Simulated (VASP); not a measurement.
A run of VASP 6.6.1 is set up as follows.

The input INCAR:

```
ALGO     = Normal         # electronic algorithm
EDIFF    = 1E-6           # SCF threshold, eV
ENCUT    = 520            # plane-wave cutoff, eV
GGA      = PE             # functional
ISIF     = 2              # what is computed and relaxed
ISMEAR   = 1              # smearing method
LASPH    = T              # aspherical terms in the spheres
LCHARG   = F              # write CHGCAR
LREAL    = Auto         
LWAVE    = F              # write WAVECAR
NBANDS   = 140            # bands
NELM     = 80             # most SCF steps
PREC     = Accurate       # precision mode
SIGMA    = 0.1            # smearing width, eV
```

File KPOINTS:

```
k-points
0
Gamma
  3 2 3
```

The input POSCAR:

```
CuSi16Ni16
1.0
   -5.1384089300      3.3970617500      5.5985038700
    5.1384089300     -3.3970617500      5.5985038700
    5.1384089300      3.3970617500     -5.5985038700
Si Ni Cu
16 16 1
Direct
    0.1650591591      0.2046964381      0.7878780196
    0.2949717165      0.7990867163      0.2519205850
    0.6672657194      0.1993266603      0.2901478376
    0.6611645795      0.6996696149      0.7902458597
    0.3283053247      0.2958804286      0.2188287057
    0.3345675793      0.8009191563      0.7440094676
    0.8284509456      0.2971301616      0.7160059683
    0.8391593954      0.7884363884      0.2181022506
    0.3297126332      0.1203155754      0.5437137740
    0.3204932770      0.5913197009      0.0228874514
    0.8317075253      0.1242834543      0.0487791390
    0.8313834271      0.6189004946      0.5498994410
    0.1616037249      0.3857161915      0.4651304582
    0.1563489797      0.8971223533      0.9492211594
    0.6646220083      0.3825108177      0.9684012559
    0.6999234954      0.8929334186      0.4965899214
    0.4669608742      0.1008469917      0.8859251775
    0.4780145100      0.5964980777      0.3890803563
    0.9678131351      0.0941071230      0.3832228618
    0.9629674123      0.5993349299      0.8831423223
    0.0141603304      0.3858971000      0.1079920791
    0.0343821744      0.9026096348      0.6165249413
    0.5270104378      0.4004604247      0.6235832455
    0.5312946522      0.8982152486      0.1356736960
    0.0232776017      0.4058444532      0.6286798342
    0.0126916879      0.9151254161      0.1187823859
    0.5250443789      0.4024896293      0.1340143280
    0.5582639117      0.9230164019      0.6628654109
    0.4654133042      0.0896898540      0.3754147944
    0.4699861446      0.5877537219      0.8805741409
    0.9703281659      0.0962822627      0.8786519982
    0.9315667945      0.5715701503      0.3669330326
    0.2051632663      0.6702720657      0.3891116528
```

Potentials or basis: VASP PAW PBE potentials, release 64 (Si, Ni, Cu).

Command:

```console
$ cat potpaw_PBE.64/Si/POTCAR potpaw_PBE.64/Ni/POTCAR potpaw_PBE.64/Cu/POTCAR > POTCAR
$ mpirun -np 1 vasp_std > vasp.out
```

Problem. Estimate the pressure.

Solution. 7.4 GPa.

Problem. Predict the band gap on the k mesh.

Solution. Zero (an odd number of electrons rules out a gap without spin polarisation).

Problem. What does it give for the largest force?

Solution. 0.048 eV/Å.

Forces in eV/Å, atoms in the order of the input:
```
Si   0.016  0.004  0.008
Si  -0.032  0.006  0.035
Si   0.017 -0.007  0.013
Si  -0.013  0.001 -0.014
Si   0.009  0.005  0.009
Si  -0.001  0.008 -0.019
Si   0.007 -0.004  0.002
Si  -0.010 -0.005 -0.016
Si   0.001  0.004  0.010
Si   0.012  0.004 -0.010
Si  -0.006 -0.003  0.007
Si   0.006 -0.001 -0.014
Si  -0.007  0.003  0.004
Si  -0.002  0.018 -0.012
Si  -0.001 -0.003  0.010
Si   0.000 -0.018 -0.011
Ni   0.006 -0.001 -0.006
Ni   0.008  0.001 -0.004
Ni   0.017 -0.003 -0.006
Ni   0.004 -0.002 -0.011
Ni  -0.007  0.005  0.008
Ni  -0.030 -0.006  0.015
Ni  -0.006 -0.003 -0.001
Ni  -0.017  0.009 -0.004
Ni   0.009 -0.010  0.002
Ni   0.019  0.000  0.000
Ni   0.010  0.013  0.004
Ni   0.013  0.002  0.004
Ni   0.005  0.001  0.017
Ni  -0.017 -0.001  0.003
Ni   0.004 -0.004 -0.008
Ni  -0.010  0.007  0.009
Cu  -0.004 -0.020 -0.025
```

Caveat: the k points lie up to 0.41 Å⁻¹ apart, too coarse for converged energies and pressures of a metal. Spin polarisation is off, so any magnetic state and its effect on volume and gap are missing.

Timing: the PBE single point behind this (33 atoms in its input) took 26 min of wall time on one MPI rank of Intel Xeon Platinum 8488C (Sapphire Rapids). The host was shared with other jobs, which can slow a run.
